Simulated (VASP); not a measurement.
# Sb in VASP: further runs, part 2 of 2

VASP 6.6.1. The steps go on from the part before.

**3. Electric field gradients, PBEsol (zz strain of -2 %)**

Contents of INCAR:

```
  PREC = Accurate
  ENCUT = 400
  EDIFF = 1E-8
  ISMEAR = -1
  SIGMA = 0.05
  LREAL = False
  LASPH = True
  NELM = 120
  ALGO = Normal
  ISIF = 2
  LWAVE = False
  LCHARG = False
  GGA = PS
  LEFG = True
  NBANDS = 8
  GGA_COMPAT = False
```

Contents of KPOINTS:

```
regular mesh
0
Gamma
  13 13 13
```

Contents of POSCAR:

```
Sb
1.0
    3.1600000000      0.0000000000      0.0000000000
    0.0000000000      3.1600000000      0.0000000000
    0.0000000000      0.0000000000      3.0968000000
Sb
1
Direct
    0.0000000000      0.0000000000      0.0000000000
```

Potentials or basis: VASP PAW PBE potentials, release 64 (Sb).

Launch:

```console
> cat potpaw_PBE.64/Sb/POTCAR > POTCAR
> mpirun -np 1 vasp_std > vasp.out
```

OUTCAR:

```text
PREC = Accurate
   ENCUT = 400
   EDIFF = 1E-8
   ISMEAR = -1
   LREAL = False
   LASPH = True
   NELM = 120
   ISIF = 2
   GGA = PS

 ion  position               nearest neighbor table
   1  0.000  0.000  0.000-

  LATTYP: Found a simple tetragonal cell.
 ALAT       =     3.1600000000
 C/A-ratio  =     0.9800000000

  Lattice vectors:

 A1 = (   3.1600000000,   0.0000000000,   0.0000000000)
 A2 = (   0.0000000000,   3.1600000000,   0.0000000000)
 A3 = (   0.0000000000,   0.0000000000,   3.0968000000)

Analysis of symmetry for initial positions (statically):
=====================================================================
 Subroutine PRICEL returns:
 Original cell was already a primitive cell.

 Routine SETGRP: Setting up the symmetry group for a
 simple tetragonal supercell.

 Subroutine GETGRP returns: Found 16 space group operations
 (whereof 16 operations were pure point group operations)
 out of a pool of 16 trial point group operations.

The static configuration has the point symmetry D_4h.

Analysis of symmetry for dynamics (positions and initial velocities):
=====================================================================
 Subroutine PRICEL returns:
 Original cell was already a primitive cell.

 Routine SETGRP: Setting up the symmetry group for a
 simple tetragonal supercell.

 Subroutine GETGRP returns: Found 16 space group operations
 (whereof 16 operations were pure point group operations)
 out of a pool of 16 trial point group operations.

The dynamic configuration has the point symmetry D_4h.

 Subroutine INISYM returns: Found 16 space group operations
 (whereof 16 operations are pure point group operations),
 and found     1 'primitive' translations

----------------------------------------------------------------------------------------

                                     Primitive cell

  volume of cell :      30.9234

  direct lattice vectors                    reciprocal lattice vectors
     3.160000000  0.000000000  0.000000000     0.316455696  0.000000000  0.000000000
     0.000000000  3.160000000  0.000000000     0.000000000  0.316455696  0.000000000
     0.000000000  0.000000000  3.096800000     0.000000000  0.000000000  0.322913976

  length of vectors
     3.160000000  3.160000000  3.096800000     0.316455696  0.316455696  0.322913976

  position of ions in fractional coordinates (direct lattice)
     0.000000000  0.000000000  0.000000000

  ion indices of the primitive-cell ions
   primitive index   ion index
                 1           1

----------------------------------------------------------------------------------------

 KPOINTS: regular mesh

Automatic generation of k-mesh.
 Grid dimensions read from file:
 generate k-points for:   13   13   13
[... 67 lines left out ...]
   NSW    =      0    number of steps for IOM
   IBRION =     -1    ionic relax: 0-MD 1-quasi-New 2-CG
   NFREE  =      0    steps in history (QN), initial steepest desc. (CG)
   ISIF   =      2    stress and relaxation
   ISYM   =      2    0-nonsym 1-usesym 2-fastsym
   POTIM  = 0.5000    time-step for ionic-motion
   TEBEG  =    0.0;   TEEND  =   0.0 temperature during run
   PSTRESS=    0.0 pullay stress
   NELECT =       5.0000    total number of electrons
   NUPDOWN=      -1.0000    fix difference up-down
   EMIN   =  10.00;   EMAX   =-10.00  energy-range for DOS
   EFERMI =   0.00;   METHOD = LEGACY
   ISMEAR =    -1;   SIGMA  =   0.05  broadening in eV -4-tet -1-fermi 0-gaus
   EFERMI_NEDOS =   21; number of points for ismear=-14 and -15
   IALGO  =     38    algorithm
   IMIX   =      4    mixing-type and parameters
     AMIX     =   0.40;   BMIX     =  1.00
     AMIX_MAG =   1.60;   BMIX_MAG =  1.00
  volume/ion in A,a.u.               =      30.92       208.68
  Fermi-wavevector in a.u.,A,eV,Ry     =   0.891872  1.685393 10.822552  0.795435
  Thomas-Fermi vector in A             =   2.013748
   LORBIT       =      0    0 simple, 1 ext, 2 COOP (PROOUT), +10 PAW based schemes
   GGA     = PS    functional components
   LHFCALC =     F    Hartree Fock is set to
   AEXX    =    0.0000 exact exchange contribution
   IVDW    =     0    specifies the selected vdW correction
   LEPSILON=     F    determine dielectric tensor
   LRPA    =     F    only Hartree local field effects (RPA)
 non-spin polarized calculation
  energy-cutoff  :      400.00
  volume of cell :       30.92
 maximum number of plane-waves:       578
 NGX is ok and might be reduce to    24

 number of electron       5.0000000 magnetization

 Free energy of the ion-electron system (eV)
  ---------------------------------------------------
  ext. energy  EPLUGINS =         0.00000000
  ---------------------------------------------------
  free energy    TOTEN  =        -4.51525826 eV

  energy without entropy =       -4.51234774  energy(sigma->0) =       -4.51380300

 E-fermi :   6.5916     XC(G=0):  -9.6028

 val. band max:        6.5478129318   @ k =   0.2308   0.1538   0.3077
 cond. band min:       6.6225390843   @ k =   0.3846   0.2308   0.0000
 fundamental gap:      0.0747261525
 Fermi energy:         6.5915576861

 k-point     1 :       0.0000    0.0000    0.0000
  band No.  band energies     occupation
      1      -5.5906      2.00000
      2       9.5275      0.00000
      3       9.5275      0.00000
      4      10.0822      0.00000
      5      13.3275      0.00000
      6      13.5045      0.00000
      7      14.5435      0.00000
      8      23.8800      0.00000
[... 243 lines left out ...]
 k-point    24 :       0.3846    0.3077    0.0000
  band No.  band energies     occupation
      1      -2.6172      2.00000
      2       3.2153      2.00000
      3       5.0203      2.00000
      4      11.3383      0.00000
      5      12.7070      0.00000
      6      16.9851      0.00000
      7      19.7444      0.00000
      8      20.0108      0.00000

 [... further k-points ...]

------------------------ aborting loop because EDIFF is reached ----------------------------------------

  FORCE on cell =-STRESS in cart. coord.  units (eV):
  Direction    XX          YY          ZZ          XY          YZ          ZX
  --------------------------------------------------------------------------------------
  -------------------------------------------------------------------------------------
  Total       -0.9587522     -0.9587522     -0.3779022      0.0000000      0.0000000      0.0000000
  in kB      -49.6740585    -49.6740585    -19.5795468      0.0000000      0.0000000      0.0000000
  external PRESSURE =     -39.6425546 kB  Pullay stress =       0.0000000 kB

 VOLUME and BASIS-vectors are now :
 -----------------------------------------------------------------------------
  energy-cutoff  :      400.00
  volume of cell :       30.92
      direct lattice vectors                 reciprocal lattice vectors
     3.160000000  0.000000000  0.000000000     0.316455696  0.000000000  0.000000000
     0.000000000  3.160000000  0.000000000     0.000000000  0.316455696  0.000000000
     0.000000000  0.000000000  3.096800000     0.000000000  0.000000000  0.322913976

 POSITION                                       TOTAL-FORCE (eV/Angst)
 -----------------------------------------------------------------------------------
      0.00000      0.00000      0.00000         0.000000      0.000000      0.000000
 -----------------------------------------------------------------------------------
    total drift:                               -0.000000      0.000000      0.000000

  FREE ENERGIE OF THE ION-ELECTRON SYSTEM (eV)
  ---------------------------------------------------
  free  energy   TOTEN  =        -4.5152582612 eV

  energy  without entropy=       -4.5123477374  energy(sigma->0) =       -4.51380300

 Electric field gradients (V/A^2)
---------------------------------------------------------------------
 ion       V_xx      V_yy      V_zz      V_xy      V_xz      V_yz
---------------------------------------------------------------------
   1       4.815     4.815    -9.631     0.000     0.000    -0.000
---------------------------------------------------------------------

 Electric field gradients after diagonalization (V/A^2)
 (convention: |V_zz| > |V_xx| > |V_yy|)
----------------------------------------------------------------------
 ion       V_xx      V_yy      V_zz     asymmetry (V_yy - V_xx)/ V_zz
----------------------------------------------------------------------
   1       4.815     4.815    -9.631       0.000
----------------------------------------------------------------------

           NMR quadrupolar parameters

 Cq : quadrupolar parameter    Cq=e*Q*V_zz/h
 eta: asymmetry parameters     (V_yy - V_xx)/ V_zz
 Q  : nuclear electric quadrupole moment in mb (millibarn)
----------------------------------------------------------------------
 ion       Cq(MHz)       eta       Q (mb)
----------------------------------------------------------------------
   1      -0.023       0.000       1.000
----------------------------------------------------------------------
```

OSZICAR:

```text
N       E                     dE             d eps       ncg     rms          rms(c)
DAV:   1     0.327865782012E+01    0.32787E+01   -0.13792E+03  3168   0.317E+02
DAV:   2    -0.442571941989E+01   -0.77044E+01   -0.73483E+01  4360   0.462E+01
DAV:   3    -0.451623757626E+01   -0.90518E-01   -0.90438E-01  3696   0.573E+00
DAV:   4    -0.451664188112E+01   -0.40430E-03   -0.40430E-03  4904   0.464E-01
DAV:   5    -0.451664334479E+01   -0.14637E-05   -0.14638E-05  4040   0.170E-02    0.175E+00
DAV:   6    -0.451584657137E+01    0.79677E-03   -0.61583E-04  4056   0.141E-01    0.103E+00
DAV:   7    -0.451525123951E+01    0.59533E-03   -0.14320E-03  3448   0.212E-01    0.623E-02
DAV:   8    -0.451525747790E+01   -0.62384E-05   -0.41536E-05  4496   0.427E-02    0.573E-03
DAV:   9    -0.451525838004E+01   -0.90215E-06   -0.78236E-07  4232   0.634E-03    0.189E-03
DAV:  10    -0.451525820819E+01    0.17185E-06   -0.20716E-07  4296   0.234E-03    0.290E-04
DAV:  11    -0.451525823911E+01   -0.30923E-07   -0.27376E-09  4112   0.357E-04    0.998E-05
DAV:  12    -0.451525825202E+01   -0.12902E-07   -0.12271E-09  2584   0.192E-04    0.107E-04
DAV:  13    -0.451525826214E+01   -0.10120E-07   -0.34788E-11  2064   0.426E-05    0.132E-05
DAV:  14    -0.451525826121E+01    0.92967E-09   -0.17531E-12  1992   0.123E-05
   1 F= -.45152583E+01 E0= -.45138030E+01  d E =-.291052E-02
```

It took 17 s on 1 thread of Intel Xeon (Emerald Rapids), shared host; peak memory 0.15 GiB.

What came out:

| Item | Value |
| --- | --- |
| Free energy | -4.5153 eV |
| Pressure | -4.0 GPa |
| Band gap on the k mesh | zero (an odd number of electrons rules out a gap without spin polarisation) |
| Largest electric field gradient by atom | Sb -9.6 V/Å² |

Stress tensor (GPa, compression positive):
```
-4.97  0.00  0.00
 0.00 -4.97  0.00
 0.00  0.00 -1.96
```

Levels at points of the mesh, in eV from the Fermi level:
```
           k point  band 1  band 2  band 3  band 4  band 5  band 6
(0.00, 0.00, 0.00)  -12.18    2.94    2.94    3.49    6.74    6.91
```

Electric field gradients, principal values (V/Å²):
| atom | least | middle | greatest (by size) |
| --- | --- | --- | --- |
| 1 Sb | 4.815 | 4.815 | -9.631 |

Caveat: the cell differs from its parent crystal (zz strain of -2 %); the cell stands under tension; without QUAD_EFG the Cq values of the log hold for a quadrupole moment of 1 mb, not for the nuclei; the PAW data sets were made with another functional, which shifts forces and pressure a little; spin-orbit coupling is left out, which moves the levels of the heavy elements; an odd number of electrons without spin polarisation forces a metal; a magnetic or distorted state may lie lower.

**4. Electric field gradients, PBEsol (equal xy, yz and zx shear strains of +1 %)**

Contents of INCAR:

```
SYSTEM = Sb
PREC = Accurate
ENCUT = 400
EDIFF = 1E-8
ISMEAR = -1
SIGMA = 0.05
LREAL = .False.
LASPH = .True.
NELM = 120
ALGO = Normal
ISIF = 2
LWAVE = .False.
LCHARG = .False.
GGA = PS
LEFG = .True.
NBANDS = 8
GGA_COMPAT = .False.
```

Contents of KPOINTS:

```
regular mesh
0
Gamma
  13 13 13
  0 0 0
```

Contents of POSCAR:

```
Sb
1.0
    3.1600000000      0.0158000000      0.0158000000
    0.0158000000      3.1600000000      0.0158000000
    0.0158000000      0.0158000000      3.1600000000
Sb
1
Direct
    0.0000000000      0.0000000000      0.0000000000
```

Potentials or basis: VASP PAW PBE potentials, release 64 (Sb).

Launch:

```console
> cat potpaw_PBE.64/Sb/POTCAR > POTCAR
> mpirun -np 1 vasp_std > vasp.out
```

OUTCAR:

```text
SYSTEM = Sb
   PREC = Accurate
   ENCUT = 400
   EDIFF = 1E-8
   ISMEAR = -1
   LREAL = .False.
   LASPH = .True.
   NELM = 120
   ISIF = 2
   GGA = PS

 ion  position               nearest neighbor table
   1  0.000  0.000  0.000-

  LATTYP: Found a trigonal (rhomboedric) cell.
 ALAT       =     3.1600789990
 COS(alpha) =     0.0100244988

  Lattice vectors:

 A1 = (   3.1600000000,   0.0158000000,   0.0158000000)
[... 471 lines left out ...]
    total drift:                                0.000000      0.000000      0.000000

  FREE ENERGIE OF THE ION-ELECTRON SYSTEM (eV)
  ---------------------------------------------------
  free  energy   TOTEN  =        -4.5012443038 eV

  energy  without entropy=       -4.4983557795  energy(sigma->0) =       -4.49980004

 Electric field gradients (V/A^2)
---------------------------------------------------------------------
 ion       V_xx      V_yy      V_zz      V_xy      V_xz      V_yz
---------------------------------------------------------------------
   1       0.000     0.000    -0.000     3.755     3.755     3.755
---------------------------------------------------------------------

 Electric field gradients after diagonalization (V/A^2)
 (convention: |V_zz| > |V_xx| > |V_yy|)
----------------------------------------------------------------------
 ion       V_xx      V_yy      V_zz     asymmetry (V_yy - V_xx)/ V_zz
----------------------------------------------------------------------
   1      -3.755    -3.755     7.509       0.000
----------------------------------------------------------------------

           NMR quadrupolar parameters

 Cq : quadrupolar parameter    Cq=e*Q*V_zz/h
 eta: asymmetry parameters     (V_yy - V_xx)/ V_zz
 Q  : nuclear electric quadrupole moment in mb (millibarn)
----------------------------------------------------------------------
 ion       Cq(MHz)       eta       Q (mb)
----------------------------------------------------------------------
   1       0.018       0.000       1.000
----------------------------------------------------------------------
```

stdout:

```text
POSCAR found type information on POSCAR Sb
 POSCAR found :  1 types and       1 ions
 scaLAPACK will be used
 -----------------------------------------------------------------------------
|                                                                             |
|                                                                             |
|     You enforced a specific xc type in the INCAR file but a different       |
|     I HOPE YOU KNOW WHAT YOU ARE DOING!                                     |
|                                                                             |
 -----------------------------------------------------------------------------

 LDA part: xc-table for (Slater+PW92), standard interpolation
 POSCAR, INCAR and KPOINTS ok, starting setup
 FFT: planning ... GRIDC
 FFT: planning ... GRID_SOFT
 FFT: planning ... GRID
 WAVECAR not read
 entering main loop
ion   1
```

Wall time 25 s (1 thread of Intel Xeon (Emerald Rapids), shared host); peak memory 0.16 GiB.

Results:

| Quantity | Value |
| --- | --- |
| Free energy | -4.5012 eV |
| Pressure | -4.9 GPa |
| Band gap on the k mesh | zero (an odd number of electrons rules out a gap without spin polarisation) |
| Largest electric field gradient by atom | Sb +7.5 V/Å² |

Stress tensor (GPa, compression positive):
```
-4.88 -0.15 -0.15
-0.15 -4.88 -0.15
-0.15 -0.15 -4.88
```

Levels at points of the mesh, in eV from the Fermi level:
```tsv
k point	band 1	band 2	band 3	band 4	band 5	band 6	band 7
(0.00, 0.00, 0.00)	-12.03	3.05	3.05	3.12	6.85	6.85	7.75
```

Electric field gradients, principal values (V/Å²):
```csv
atom,least,middle,greatest (by size)
1 Sb,-3.755,-3.755,7.509
```

Caveat: the cell differs from its parent crystal (equal xy, yz and zx shear strains of +1 %); the cell stands under tension; without QUAD_EFG the Cq values of the log hold for a quadrupole moment of 1 mb, not for the nuclei; the PAW data sets were made with another functional, which shifts forces and pressure a little; spin-orbit coupling is left out, which moves the levels of the heavy elements; an odd number of electrons without spin polarisation forces a metal; a magnetic or distorted state may lie lower.

**5. The runs side by side**

```csv
cell,gap on the mesh (eV),pressure (GPa)
"a = 3.255, b = 3.255, c = 3.160 Å, 1 atom",none,-6.8
"a = 3.160, b = 3.160, c = 3.097 Å, 1 atom",none,-4.0
"a = 3.160 Å, angles 89.4°, 1 atom",none,-4.9
```

Alike in all rows: task electric field gradients; level PBEsol; potentials or basis VASP PAW PBE potentials, release 64 (Sb); no spin polarisation; k mesh 13 × 13 × 13; cutoff (eV) 400; smearing fermi-dirac 0.05 eV.

Caveats: the cell stands under tension; the PAW data sets were made with another functional, which shifts forces and pressure a little; spin-orbit coupling is left out, which moves the levels of the heavy elements; an odd number of electrons without spin polarisation forces a metal; a magnetic or distorted state may lie lower.

Total energies depend on the potentials used, so only differences within one code and one set of settings carry meaning.

The gap in the log of VASP goes by the Fermi energy; the results here count the filled bands.